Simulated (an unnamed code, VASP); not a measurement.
Rb: VASP beside the unnamed code

```
Rb
1.0
     2.37595   -4.15813    0.00000
     2.37595    4.15813    0.00000
     0.00000    0.00000    8.72047
Rb
2
Direct
  0.83600 0.16400 0.75000
  0.16400 0.83600 0.25000
```

Change from the starting cell: volume 86.154 Å^3 an atom, stretch along c over the lengths across it, relative to the relaxed cell 1.1290.

Alike in both runs: task single point; functional PBE; dispersion D3(BJ); k mesh 12 × 12 × 6; occupations gaussian, width 0.15 eV; no spin polarisation.

```csv
,VASP,unnamed code
version,VASP 6.6.1,unnamed code
potentials or method,"VASP PAW PBE potentials, release 64 (Rb_sv)","scalar-relativistic, plane waves, PAW"
plane-wave cutoff (eV),520,420
valence electrons in the cell,18,18
```

|  | VASP | unnamed code | unnamed code less VASP |
| --- | --- | --- | --- |
| gap on the k mesh at the Fermi level (eV) | none | none | - |
| pressure (GPa) | 0.0 | 0.0 | 0.00 |
| traceless stress, the component that is largest in VASP (GPa) | -0.37 | -0.37 | 0.000 |

A gap of «none» marks a metal or a gap that the smearing closes.

Cost of the runs:

- unnamed code: 15 s of wall time on 1 thread of an Arm Neoverse V2, started by `dft run input.yaml --threads 1 --pin off --max-ram 2048MiB --backend cpu --events-out ev --progress --plain --runs-dir out`.

Each time is that of a single run on a shared host, so it is rough. A run may also have computed things that aren't shown. The unnamed code was a development build.
